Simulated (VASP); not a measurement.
# P (Imma) in VASP: single point with PBE

Aim: the single point of P with PBE.

All numbers are computed with VASP 6.6.1; they aren't measurements. Logs are shortened: lines on timing, memory, paths and dates and some standing lists are left out, and cuts for length are marked.

## (1) The cell of the first run

The structure is orthorhombic, space group Imma (No. 74). Conventional cell: a = 3.236 Å, b = 3.724 Å, c = 6.690 Å, α = 90.00°, β = 90.00°, γ = 90.00°. Within 2.9 Å of P (site symmetry mm2) lie 4 P at 2.18 to 2.65 Å.

The cell was generated, and may not be a known phase.

## (2) Single point, PBE

Input file INCAR:

```
PREC     = Accurate       # precision mode
ENCUT    = 520            # plane-wave cutoff, eV
EDIFF    = 1E-6           # SCF threshold, eV
ISMEAR   = 0              # smearing method
SIGMA    = 0.1            # smearing width, eV
LREAL    = F              # projectors in reciprocal space
LASPH    = T              # aspherical terms in the spheres
NELM     = 60             # most SCF steps
ALGO     = Normal         # electronic algorithm
ISIF     = 2              # what is computed and relaxed
LWAVE    = F              # write WAVECAR
LCHARG   = F              # write CHGCAR
GGA      = PE             # functional
NBANDS   = 12             # bands
```

Input file KPOINTS:

```
Automatic mesh
0
Gamma
  22 22 22
```

Input file POSCAR:

```
P
1.0
   -1.6180491813      1.8619266063      3.3449111113
    1.6180491813     -1.8619266063      3.3449111113
    1.6180491813      1.8619266063     -3.3449111113
P
2
Direct
    0.1089035596      0.3589035596      0.7500000000
    0.8910964404      0.6410964404      0.2500000000
```

Potentials or basis: VASP PAW PBE potentials, release 64 (P).

Run with:

```
$ cat potpaw_PBE.64/P/POTCAR > POTCAR
$ mpirun -np 1 vasp_std > vasp.out
```

OUTCAR:

```text
PREC = Accurate
   ENCUT = 520
   EDIFF = 1E-6
   ISMEAR = 0
   LREAL = F
   LASPH = T
   NELM = 60
   ISIF = 2
   GGA = PE

 ion  position               nearest neighbor table
   1  0.109  0.359  0.750-   2 2.18   2 2.18   2 2.65   2 2.65
   2  0.891  0.641  0.250-   1 2.18   1 2.18   1 2.65   1 2.65

  LATTYP: Found a body centered orthorhombic cell.
 ALAT       =     3.2360983626
 B/A-ratio  =     1.1507231225
 C/A-ratio  =     2.0672493457

  Lattice vectors:

 A1 = (  -1.6180491813,   1.8619266063,   3.3449111113)
 A2 = (   1.6180491813,  -1.8619266063,   3.3449111113)
 A3 = (   1.6180491813,   1.8619266063,  -3.3449111113)

Analysis of symmetry for initial positions (statically):
=====================================================================
 Subroutine PRICEL returns:
 Original cell was already a primitive cell.

 Routine SETGRP: Setting up the symmetry group for a
 body centered orthorhombic supercell.

 Subroutine GETGRP returns: Found  8 space group operations
 (whereof  4 operations were pure point group operations)
 out of a pool of  8 trial point group operations.

The static configuration has the point symmetry C_2h.
 The point group associated with its full space group is D_2h.

Analysis of symmetry for dynamics (positions and initial velocities):
=====================================================================
 Subroutine PRICEL returns:
 Original cell was already a primitive cell.

 Routine SETGRP: Setting up the symmetry group for a
 body centered orthorhombic supercell.

 Subroutine GETGRP returns: Found  8 space group operations
 (whereof  4 operations were pure point group operations)
 out of a pool of  8 trial point group operations.

The dynamic configuration has the point symmetry C_2h.
 The point group associated with its full space group is D_2h.

 Subroutine INISYM returns: Found  8 space group operations
 (whereof  4 operations are pure point group operations),
 and found     1 'primitive' translations

----------------------------------------------------------------------------------------

                                     Primitive cell

  volume of cell :      40.3087

  direct lattice vectors                    reciprocal lattice vectors
    -1.618049181  1.861926606  3.344911111     0.000000000  0.268539049  0.149480803
     1.618049181 -1.861926606  3.344911111     0.309014093  0.000000000  0.149480803
     1.618049181  1.861926606 -3.344911111     0.309014093  0.268539049  0.000000000

  length of vectors
     4.156114072  4.156114072  4.156114072     0.307339765  0.343269894  0.409393369

  position of ions in fractional coordinates (direct lattice)
     0.108903560  0.358903560  0.750000000
     0.891096440  0.641096440  0.250000000

  ion indices of the primitive-cell ions
   primitive index   ion index
                 1           1
                 2           2

----------------------------------------------------------------------------------------

 KPOINTS: Automatic mesh

Automatic generation of k-mesh.
 Grid dimensions read from file:
 generate k-points for:   22   22   22

 Generating k-lattice:

  Cartesian coordinates                     Fractional coordinates (reciprocal lattice)
     0.000000000  0.012206320  0.006794582     0.045454545  0.000000000 -0.000000000
     0.014046095  0.000000000  0.006794582     0.000000000  0.045454545  0.000000000
     0.014046095  0.012206320  0.000000000    -0.000000000  0.000000000  0.045454545

  Length of vectors
     0.013969989  0.015603177  0.018608789

  Shift w.r.t. Gamma in fractional coordinates (k-lattice)
     0.000000000  0.000000000  0.000000000

 Subroutine IBZKPT returns following result:
 ===========================================

 Found   1530 irreducible k-points:

 Following reciprocal coordinates:
            Coordinates               Weight
  0.000000  0.000000  0.000000      1.000000
  0.045455 -0.000000  0.000000      4.000000
  0.090909 -0.000000  0.000000      4.000000
  0.136364  0.000000  0.000000      4.000000
  0.181818 -0.000000  0.000000      4.000000
  0.227273  0.000000  0.000000      4.000000
[... 16 lines left out ...]
  0.454545  0.045455  0.000000      8.000000
  0.500000  0.045455  0.000000      8.000000
 [... further k-points ...]
   k-points           NKPTS =   1530   k-points in BZ     NKDIM =   1530   number of bands    NBANDS=     12
   number of dos      NEDOS =    301   number of ions     NIONS =      2
   total plane-waves  NPLWV =  32768
   dimension x,y,z NGX =    32 NGY =   32 NGZ =   32
   dimension x,y,z NGXF=    64 NGYF=   64 NGZF=   64
   ions per type =               2
   NGX,Y,Z   is equivalent  to a cutoff of  12.80, 12.80, 12.80 a.u.
   NGXF,Y,Z  is equivalent  to a cutoff of  25.60, 25.60, 25.60 a.u.
 SYSTEM =  unknown system
   PREC   = accura    normal or accurate (medium, high low for compatibility)
   ISTART =      0    job   : 0-new  1-cont  2-samecut
   ICHARG =      2    charge: 1-file 2-atom 10-const
   ISPIN  =      1    spin polarized calculation?
   LNONCOLLINEAR =      F non collinear calculations
   LSORBIT =      F    spin-orbit coupling
   LASPH  =      T    aspherical Exc in radial PAW
   ENCUT  =  520.0 eV  38.22 Ry    6.18 a.u.   7.73  7.73  7.73*2*pi/ulx,y,z
   NELM   =     60;   NELMIN=  2; NELMDL= -5     # of ELM steps
   EDIFF  = 0.1E-05   stopping-criterion for ELM
   LREAL  =      F    real-space projection
   EDIFFG = 0.1E-04   stopping-criterion for IOM
   NSW    =      0    number of steps for IOM
   IBRION =     -1    ionic relax: 0-MD 1-quasi-New 2-CG
   NFREE  =      0    steps in history (QN), initial steepest desc. (CG)
   ISIF   =      2    stress and relaxation
   ISYM   =      2    0-nonsym 1-usesym 2-fastsym
   POTIM  = 0.5000    time-step for ionic-motion
   TEBEG  =    0.0;   TEEND  =   0.0 temperature during run
   PSTRESS=    0.0 pullay stress
   NELECT =      10.0000    total number of electrons
   NUPDOWN=      -1.0000    fix difference up-down
   EMIN   =  10.00;   EMAX   =-10.00  energy-range for DOS
   EFERMI =   0.00;   METHOD = LEGACY
   ISMEAR =     0;   SIGMA  =   0.10  broadening in eV -4-tet -1-fermi 0-gaus
   EFERMI_NEDOS =   21; number of points for ismear=-14 and -15
   IALGO  =     38    algorithm
   IMIX   =      4    mixing-type and parameters
     AMIX     =   0.40;   BMIX     =  1.00
     AMIX_MAG =   1.60;   BMIX_MAG =  1.00
  volume/ion in A,a.u.               =      20.15       136.01
  Fermi-wavevector in a.u.,A,eV,Ry     =   1.028668  1.943901 14.397111  1.058158
  Thomas-Fermi vector in A             =   2.162676
   LORBIT       =      0    0 simple, 1 ext, 2 COOP (PROOUT), +10 PAW based schemes
   GGA     = PE    functional components
   LHFCALC =     F    Hartree Fock is set to
   AEXX    =    0.0000 exact exchange contribution
   IVDW    =     0    specifies the selected vdW correction
   LEPSILON=     F    determine dielectric tensor
   LRPA    =     F    only Hartree local field effects (RPA)
 non-spin polarized calculation
 Gauss-broadening in eV      SIGMA  =   0.10
  energy-cutoff  :      520.00
  volume of cell :       40.31
 maximum number of plane-waves:      1106
   NGX = 15   NGY = 15   NGZ = 15

 number of electron      10.0000000 magnetization

 Free energy of the ion-electron system (eV)
  ---------------------------------------------------
  ext. energy  EPLUGINS =         0.00000000
  ---------------------------------------------------
  free energy    TOTEN  =       -10.08724560 eV

  energy without entropy =      -10.08340247  energy(sigma->0) =      -10.08532404

 E-fermi :   5.7810     XC(G=0):  -9.5841

 val. band max:        5.7758806252   @ k =   0.5000  -0.4545   0.0909
 cond. band min:       5.7827027925   @ k =   0.4091   0.4091  -0.0000
 fundamental gap:      0.0068221673
 Fermi energy:         5.7810113524

 k-point     1 :       0.0000    0.0000    0.0000
  band No.  band energies     occupation
      1      -9.1768      2.00000
      2       1.5488      2.00000
      3       1.5664      2.00000
      4       3.5084      2.00000
      5       4.3116      2.00000
      6       5.1263      2.00000
      7       7.9225      0.00000
      8       8.3085      0.00000
      9      11.3023      0.00000
     10      11.7278      0.00000
     11      14.3756      0.00000
     12      16.0824      0.00000

 k-point     2 :       0.0455   -0.0000    0.0000
  band No.  band energies     occupation
      1      -9.1594      2.00000
      2       1.1166      2.00000
      3       1.9071      2.00000
      4       3.5018      2.00000
      5       4.2332      2.00000
      6       5.2167      2.00000
      7       7.9471      0.00000
      8       8.3381      0.00000
      9      11.2269      0.00000
     10      11.9836      0.00000
     11      14.4221      0.00000
     12      16.0108      0.00000

 k-point     3 :       0.0909   -0.0000    0.0000
  band No.  band energies     occupation
      1      -9.1078      2.00000
      2       0.6184      2.00000
      3       2.1356      2.00000
      4       3.4829      2.00000
      5       4.0337      2.00000
      6       5.4683      1.99999
      7       8.0114      0.00000
      8       8.4247      0.00000
      9      11.2166      0.00000
     10      12.5191      0.00000
     11      14.5608      0.00000
     12      15.8225      0.00000
[... 286 lines left out ...]
 k-point    23 :       0.4545    0.0455    0.0000
  band No.  band energies     occupation
      1      -8.0334      2.00000
      2      -2.8430      2.00000
      3       1.6847      2.00000
      4       2.3721      2.00000
      5       3.0971      2.00000
      6       8.4122      0.00000
      7       9.6288      0.00000
      8      10.3171      0.00000
      9      13.7825      0.00000
     10      14.8394      0.00000
     11      15.5767      0.00000
     12      16.1883      0.00000

 k-point    24 :       0.5000    0.0455    0.0000
  band No.  band energies     occupation
      1      -8.0205      2.00000
      2      -2.8533      2.00000
      3       1.6205      2.00000
      4       2.3927      2.00000
      5       3.1035      2.00000
      6       8.4233      0.00000
      7       9.6304      0.00000
      8      10.2888      0.00000
      9      13.8447      0.00000
     10      14.7938      0.00000
     11      15.6213      0.00000
     12      16.3713      0.00000

 [... further k-points ...]
[... 5 lines left out ...]
  --------------------------------------------------------------------------------------
  -------------------------------------------------------------------------------------
  Total       -0.0717921      0.0182776     -0.0777398      0.0000000     -0.0000000      0.0000000
  in kB       -2.8535681      0.7264901     -3.0899751      0.0000000     -0.0000000      0.0000000
  external PRESSURE =      -1.7390177 kB  Pullay stress =       0.0000000 kB

 VOLUME and BASIS-vectors are now :
 -----------------------------------------------------------------------------
  energy-cutoff  :      520.00
  volume of cell :       40.31
      direct lattice vectors                 reciprocal lattice vectors
    -1.618049181  1.861926606  3.344911111     0.000000000  0.268539049  0.149480803
     1.618049181 -1.861926606  3.344911111     0.309014093  0.000000000  0.149480803
     1.618049181  1.861926606 -3.344911111     0.309014093  0.268539049  0.000000000

 POSITION                                       TOTAL-FORCE (eV/Angst)
 -----------------------------------------------------------------------------------
      1.61805      0.93096     -0.94391        -0.000000      0.000000     -0.072253
      0.00000      0.93096      4.28882         0.000000     -0.000000      0.072253
 -----------------------------------------------------------------------------------
    total drift:                               -0.000000      0.000000     -0.000000

  FREE ENERGIE OF THE ION-ELECTRON SYSTEM (eV)
  ---------------------------------------------------
  free  energy   TOTEN  =       -10.0872456023 eV

  energy  without entropy=      -10.0834024716  energy(sigma->0) =      -10.08532404
```

It took 8.1 min on 1 thread of Intel Xeon Platinum 8488C (Sapphire Rapids), shared host; peak memory 0.63 GiB.

Results:

* Free energy: -10.0872 eV
* Pressure: -0.2 GPa
* Largest force: 0.072 eV/Å
* Band gap on the k mesh: zero (bands 5 and 6 overlap by 3.29 eV)

Forces in eV/Å, atoms in the order of the input:
```
P    0.000  0.000 -0.072
P    0.000  0.000  0.072
```

Stress tensor (GPa, compression positive):
```
-0.29  0.00  0.00
 0.00  0.07  0.00
 0.00  0.00 -0.31
```
